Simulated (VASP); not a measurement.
# AlGaN2 (P-4m2) in VASP: single point with r2SCAN

Aim: the single point of AlGaN2 with r2SCAN.

All numbers are computed with VASP 6.6.1; they aren't measurements. Logs are shortened: lines on timing, memory, paths and dates and some standing lists are left out, and cuts for length are marked.

### 1 The cell of the first run

It takes space group P-4m2 (No. 115, tetragonal). The conventional cell has a = 3.196 Å, b = 3.196 Å, c = 4.424 Å, α = 90.00°, β = 90.00°, γ = 90.00°. Al (site symmetry -4m2) has 4 N at 1.91 Å within 2.5 Å. Within 2.6 Å of Ga (site symmetry -4m2) lie 4 N at 1.97 Å. Within 2.5 Å of N (site symmetry 2mm) lie 2 Al at 1.91 Å and 2 Ga at 1.97 Å.

### 2 Single point, r2SCAN (strain +0.0175 x Voigt [1, 1, 0, 0, 0, 0])

POSCAR

```
AlGaN2
1.0
    3.1958423971      0.0000000000      0.0000000000
    0.0000000000      3.1958423971      0.0000000000
    0.0000000000      0.0000000000      4.4238379400
Al Ga N
1 1 2
Direct
    0.5000000000      0.5000000000      0.5000000000
    0.0000000000      0.0000000000      0.0000000000
    0.5000000000      0.0000000000      0.7382648100
    0.0000000000      0.5000000000      0.2617351900
```

INCAR.step1

```
SYSTEM = AlGaN2
PREC     = Accurate       ! precision mode
ENCUT    = 1460           ! plane-wave cutoff, eV
ISMEAR   = 0              ! smearing method
SIGMA    = 0.05           ! smearing width, eV
LREAL    = .False.        ! projectors in reciprocal space
LASPH    = .True.         ! aspherical terms in the spheres
NELM     = 120            ! most SCF steps
NBANDS   = 21             ! bands
GGA      = PE             ! functional
ALGO     = Normal         ! electronic algorithm
EDIFF    = 1E-5           ! SCF threshold, eV
LWAVE    = .True.         ! write WAVECAR
LCHARG   = .False.        ! write CHGCAR
GGA_COMPAT= .False.
```

INCAR.step2

```
SYSTEM = AlGaN2
PREC     = Accurate       ! precision mode
ENCUT    = 1460           ! plane-wave cutoff, eV
EDIFF    = 1E-6           ! SCF threshold, eV
ISMEAR   = 0              ! smearing method
SIGMA    = 0.05           ! smearing width, eV
LREAL    = .False.        ! projectors in reciprocal space
LASPH    = .True.         ! aspherical terms in the spheres
NELM     = 120            ! most SCF steps
ALGO     = Normal         ! electronic algorithm
ISIF     = 2              ! what is computed and relaxed
LWAVE    = .False.        ! write WAVECAR
LCHARG   = .False.        ! write CHGCAR
METAGGA  = R2SCAN         ! meta-GGA
LMIXTAU  = .True.       
NBANDS   = 21             ! bands
ISTART   = 1            
GGA_COMPAT= .False.
```

KPOINTS

```
Automatic mesh
0
Gamma
  8 8 6
  0 0 0
```

Potentials or basis: VASP PAW PBE potentials, release 64 (Al, Ga_d, N_h).

Run with:

```console
cat potpaw_PBE.64/Al/POTCAR potpaw_PBE.64/Ga_d/POTCAR potpaw_PBE.64/N_h/POTCAR > POTCAR
cp INCAR.step1 INCAR
mpirun -np 1 vasp_std > vasp.out
cp INCAR.step2 INCAR
mpirun -np 1 vasp_std > vasp.out
```

OUTCAR:

```text
SYSTEM = AlGaN2
   PREC = Accurate
   ENCUT = 1460
   EDIFF = 1E-6
   ISMEAR = 0
   LREAL = .False.
   LASPH = .True.
   NELM = 120
   ISIF = 2
   METAGGA = R2SCAN
   ISTART = 1

 ion  position               nearest neighbor table
   1  0.500  0.500  0.500-   3 1.91   4 1.91   3 1.91   4 1.91
   2  0.000  0.000  0.000-   3 1.97   4 1.97   4 1.97   3 1.97
   3  0.500  0.000  0.738-   1 1.91   1 1.91   2 1.97   2 1.97
   4  0.000  0.500  0.262-   1 1.91   1 1.91   2 1.97   2 1.97

  LATTYP: Found a simple tetragonal cell.
 ALAT       =     3.1958423971
 C/A-ratio  =     1.3842478415

  Lattice vectors:

 A1 = (   3.1958423971,   0.0000000000,   0.0000000000)
 A2 = (   0.0000000000,   3.1958423971,   0.0000000000)
 A3 = (   0.0000000000,   0.0000000000,   4.4238379400)

Analysis of symmetry for initial positions (statically):
=====================================================================
 Subroutine PRICEL returns:
 Original cell was already a primitive cell.

 Routine SETGRP: Setting up the symmetry group for a
 simple tetragonal supercell.

 Subroutine GETGRP returns: Found  8 space group operations
 (whereof  8 operations were pure point group operations)
 out of a pool of 16 trial point group operations.

The static configuration has the point symmetry D_2d.

Analysis of symmetry for dynamics (positions and initial velocities):
=====================================================================
 Subroutine PRICEL returns:
 Original cell was already a primitive cell.

 Routine SETGRP: Setting up the symmetry group for a
 simple tetragonal supercell.

 Subroutine GETGRP returns: Found  8 space group operations
 (whereof  8 operations were pure point group operations)
 out of a pool of 16 trial point group operations.

The dynamic configuration has the point symmetry D_2d.

 Subroutine INISYM returns: Found  8 space group operations
 (whereof  8 operations are pure point group operations),
 and found     1 'primitive' translations

----------------------------------------------------------------------------------------

                                     Primitive cell

  volume of cell :      45.1825

  direct lattice vectors                    reciprocal lattice vectors
     3.195842397  0.000000000  0.000000000     0.312906544  0.000000000  0.000000000
     0.000000000  3.195842397  0.000000000     0.000000000  0.312906544  0.000000000
     0.000000000  0.000000000  4.423837940     0.000000000  0.000000000  0.226048064

  length of vectors
     3.195842397  3.195842397  4.423837940     0.312906544  0.312906544  0.226048064

  position of ions in fractional coordinates (direct lattice)
     0.500000000  0.500000000  0.500000000
     0.000000000  0.000000000  0.000000000
     0.500000000  0.000000000  0.738264810
     0.000000000  0.500000000  0.261735190

  ion indices of the primitive-cell ions
   primitive index   ion index
                 1           1
                 2           2
                 3           3
                 4           4

----------------------------------------------------------------------------------------

 KPOINTS: Automatic mesh

Automatic generation of k-mesh.
 Grid dimensions read from file:
 generate k-points for:    8    8    6

 Generating k-lattice:

  Cartesian coordinates                     Fractional coordinates (reciprocal lattice)
     0.039113318  0.000000000  0.000000000     0.125000000  0.000000000  0.000000000
     0.000000000  0.039113318  0.000000000     0.000000000  0.125000000  0.000000000
     0.000000000  0.000000000  0.037674677     0.000000000  0.000000000  0.166666667

  Length of vectors
     0.039113318  0.039113318  0.037674677

  Shift w.r.t. Gamma in fractional coordinates (k-lattice)
     0.000000000  0.000000000  0.000000000

 Subroutine IBZKPT returns following result:
 ===========================================

 Found     60 irreducible k-points:

 Following reciprocal coordinates:
            Coordinates               Weight
  0.000000  0.000000  0.000000      1.000000
  0.125000  0.000000  0.000000      4.000000
  0.250000  0.000000  0.000000      4.000000
  0.375000  0.000000  0.000000      4.000000
  0.500000  0.000000  0.000000      2.000000
  0.125000  0.125000  0.000000      4.000000
[... 16 lines left out ...]
  0.375000  0.125000  0.166667     16.000000
  0.500000  0.125000  0.166667      8.000000
 [... further k-points ...]
   k-points           NKPTS =     60   k-points in BZ     NKDIM =     60   number of bands    NBANDS=     21
   number of dos      NEDOS =    301   number of ions     NIONS =      4
   total plane-waves  NPLWV =  89600
   dimension x,y,z NGX =    40 NGY =   40 NGZ =   56
   dimension x,y,z NGXF=    80 NGYF=   80 NGZF=  112
   ions per type =               1   1   2
   NGX,Y,Z   is equivalent  to a cutoff of  20.81, 20.81, 21.04 a.u.
   NGXF,Y,Z  is equivalent  to a cutoff of  41.62, 41.62, 42.09 a.u.
 SYSTEM =  AlGaN2
   PREC   = accura    normal or accurate (medium, high low for compatibility)
   ISTART =      1    job   : 0-new  1-cont  2-samecut
   ICHARG =      0    charge: 1-file 2-atom 10-const
   ISPIN  =      1    spin polarized calculation?
   LNONCOLLINEAR =      F non collinear calculations
   LSORBIT =      F    spin-orbit coupling
   LASPH  =      T    aspherical Exc in radial PAW
   ENCUT  = 1460.0 eV 107.31 Ry   10.36 a.u.   9.96  9.96 13.78*2*pi/ulx,y,z
   NELM   =    120;   NELMIN=  2; NELMDL=  0     # of ELM steps
   EDIFF  = 0.1E-05   stopping-criterion for ELM
   LREAL  =      F    real-space projection
   EDIFFG = 0.1E-04   stopping-criterion for IOM
   NSW    =      0    number of steps for IOM
   IBRION =     -1    ionic relax: 0-MD 1-quasi-New 2-CG
   NFREE  =      0    steps in history (QN), initial steepest desc. (CG)
   ISIF   =      2    stress and relaxation
   ISYM   =      2    0-nonsym 1-usesym 2-fastsym
   POTIM  = 0.5000    time-step for ionic-motion
   TEBEG  =    0.0;   TEEND  =   0.0 temperature during run
   PSTRESS=    0.0 pullay stress
   NELECT =      26.0000    total number of electrons
   NUPDOWN=      -1.0000    fix difference up-down
   EMIN   =  10.00;   EMAX   =-10.00  energy-range for DOS
   EFERMI =   0.00;   METHOD = LEGACY
   ISMEAR =     0;   SIGMA  =   0.05  broadening in eV -4-tet -1-fermi 0-gaus
   EFERMI_NEDOS =   21; number of points for ismear=-14 and -15
   IALGO  =     38    algorithm
   IMIX   =      4    mixing-type and parameters
     AMIX     =   0.40;   BMIX     =  1.00
     AMIX_MAG =   1.60;   BMIX_MAG =  1.00
  volume/ion in A,a.u.               =      11.30        76.23
  Fermi-wavevector in a.u.,A,eV,Ry     =   1.361683  2.573208 25.227654  1.854180
  Thomas-Fermi vector in A             =   2.488238
   LORBIT       =      0    0 simple, 1 ext, 2 COOP (PROOUT), +10 PAW based schemes
   METAGGA = R2SCAN    functional components
   LHFCALC =     F    Hartree Fock is set to
   AEXX    =    0.0000 exact exchange contribution
   IVDW    =     0    specifies the selected vdW correction
   LEPSILON=     F    determine dielectric tensor
   LRPA    =     F    only Hartree local field effects (RPA)
 non-spin polarized calculation
 Gauss-broadening in eV      SIGMA  =   0.05
  energy-cutoff  :     1460.00
  volume of cell :       45.18
 maximum number of plane-waves:      5756
 NGX is ok and might be reduce to    40

 number of electron      25.9999999 magnetization

 Free energy of the ion-electron system (eV)
  ---------------------------------------------------
  ext. energy  EPLUGINS =         0.00000000
  ---------------------------------------------------
  free energy    TOTEN  =       -41.04083869 eV

  energy without entropy =      -41.04083869  energy(sigma->0) =      -41.04083869

 E-fermi :   5.5601     XC(G=0): -11.8795

 val. band max:        5.3103172113   @ k =   0.0000   0.0000   0.0000
 cond. band min:       8.4247439206   @ k =   0.0000   0.0000   0.0000
 fundamental gap:      3.1144267093
 Fermi energy:         5.5601472928

 k-point     1 :       0.0000    0.0000    0.0000
  band No.  band energies     occupation
      1     -10.7028      2.00000
      2      -9.2425      2.00000
      3      -8.0154      2.00000
      4      -8.0154      2.00000
      5      -7.9471      2.00000
      6      -7.8079      2.00000
[... 13 lines left out ...]
     20      18.9394      0.00000
     21      20.8821      0.00000

 k-point     2 :       0.1250    0.0000    0.0000
  band No.  band energies     occupation
      1     -10.5781      2.00000
      2      -9.2450      2.00000
      3      -8.0156      2.00000
      4      -8.0130      2.00000
      5      -7.9288      2.00000
      6      -7.8178      2.00000
[... 13 lines left out ...]
     20      18.7416      0.00000
     21      20.4038      0.00000

 k-point     3 :       0.2500    0.0000    0.0000
  band No.  band energies     occupation
      1     -10.2448      2.00000
      2      -9.2650      2.00000
      3      -8.0074      2.00000
      4      -7.9906      2.00000
      5      -7.8625      2.00000
      6      -7.8414      2.00000
[... 13 lines left out ...]
     20      18.1695      0.00000
     21      19.3283      0.00000

 k-point     4 :       0.3750    0.0000    0.0000
  band No.  band energies     occupation
      1      -9.8339      2.00000
      2      -9.3294      2.00000
      3      -8.0016      2.00000
      4      -7.9472      2.00000
      5      -7.8649      2.00000
      6      -7.6799      2.00000
[... 13 lines left out ...]
     20      17.6312      0.00000
     21      18.3662      0.00000

 k-point     5 :       0.5000    0.0000    0.0000
  band No.  band energies     occupation
      1      -9.5700      2.00000
      2      -9.4385      2.00000
      3      -7.9991      2.00000
      4      -7.9296      2.00000
      5      -7.8746      2.00000
      6      -7.4227      2.00000
[... 13 lines left out ...]
     20      17.7304      0.00000
     21      17.8462      0.00000
[... 382 lines left out ...]
     20      17.8541      0.00000
     21      19.4860      0.00000

 k-point    22 :       0.2500    0.1250    0.1667
  band No.  band energies     occupation
      1     -10.0659      2.00000
      2      -9.2794      2.00000
      3      -8.0218      2.00000
      4      -7.9425      2.00000
      5      -7.8650      2.00000
      6      -7.8213      2.00000
[... 13 lines left out ...]
     20      18.0637      0.00000
     21      18.7841      0.00000

 k-point    23 :       0.3750    0.1250    0.1667
  band No.  band energies     occupation
      1      -9.7245      2.00000
      2      -9.3164      2.00000
      3      -8.0068      2.00000
      4      -7.9096      2.00000
      5      -7.8822      2.00000
      6      -7.6061      2.00000
[... 13 lines left out ...]
     20      18.0812      0.00000
     21      18.3304      0.00000

 k-point    24 :       0.5000    0.1250    0.1667
  band No.  band energies     occupation
      1      -9.5302      2.00000
      2      -9.3820      2.00000
      3      -8.0011      2.00000
      4      -7.8970      2.00000
      5      -7.8928      2.00000
      6      -7.3481      2.00000
[... 13 lines left out ...]
     20      18.0536      0.00000
     21      18.1105      0.00000

 [... further k-points ...]

------------------------ aborting loop because EDIFF is reached ----------------------------------------

  FORCE on cell =-STRESS in cart. coord.  units (eV):
  Direction    XX          YY          ZZ          XY          YZ          ZX
  --------------------------------------------------------------------------------------
  -------------------------------------------------------------------------------------
  Total       -2.1368335     -2.1368335     -1.4445833      0.0000000      0.0000000      0.0000000
  in kB      -75.7724521    -75.7724521    -51.2251536      0.0000000      0.0000000      0.0000000
  external PRESSURE =     -67.5900192 kB  Pullay stress =       0.0000000 kB

 VOLUME and BASIS-vectors are now :
 -----------------------------------------------------------------------------
  energy-cutoff  :     1460.00
  volume of cell :       45.18
      direct lattice vectors                 reciprocal lattice vectors
     3.195842397  0.000000000  0.000000000     0.312906544  0.000000000  0.000000000
     0.000000000  3.195842397  0.000000000     0.000000000  0.312906544  0.000000000
     0.000000000  0.000000000  4.423837940     0.000000000  0.000000000  0.226048064

 POSITION                                       TOTAL-FORCE (eV/Angst)
 -----------------------------------------------------------------------------------
      1.59792      1.59792      2.21192         0.000000     -0.000000      0.000000
      0.00000      0.00000      0.00000         0.000000      0.000000      0.000000
      1.59792      0.00000      3.26596         0.000000      0.000000     -0.023201
      0.00000      1.59792      1.15787        -0.000000      0.000000      0.023201
 -----------------------------------------------------------------------------------
    total drift:                               -0.000000      0.000000     -0.000000

  FREE ENERGIE OF THE ION-ELECTRON SYSTEM (eV)
  ---------------------------------------------------
  free  energy   TOTEN  =       -41.0408386935 eV

  energy  without entropy=      -41.0408386935  energy(sigma->0) =      -41.04083869
```

Run time: 6.2 min. Hardware: 1 thread of AMD EPYC 9R45 (Zen 5), shared host; peak memory 0.48 GiB.

What came out:

* Free energy: -41.0408 eV
* Pressure: -6.8 GPa
* Largest force: 0.023 eV/Å
* Band gap on the k mesh: 3.11 eV

Forces on the atoms (eV/Å):
```
Al   0.000  0.000  0.000
Ga   0.000  0.000  0.000
N    0.000  0.000 -0.023
N    0.000  0.000  0.023
```

Stress tensor (GPa, compression positive):
```
-7.58  0.00  0.00
 0.00 -7.58  0.00
 0.00  0.00 -5.12
```

Caveat: the cell differs from its parent crystal (strain +0.0175 x Voigt [1, 1, 0, 0, 0, 0]); the cell stands under tension; the PAW data sets were made with another functional, which shifts forces and pressure a little.
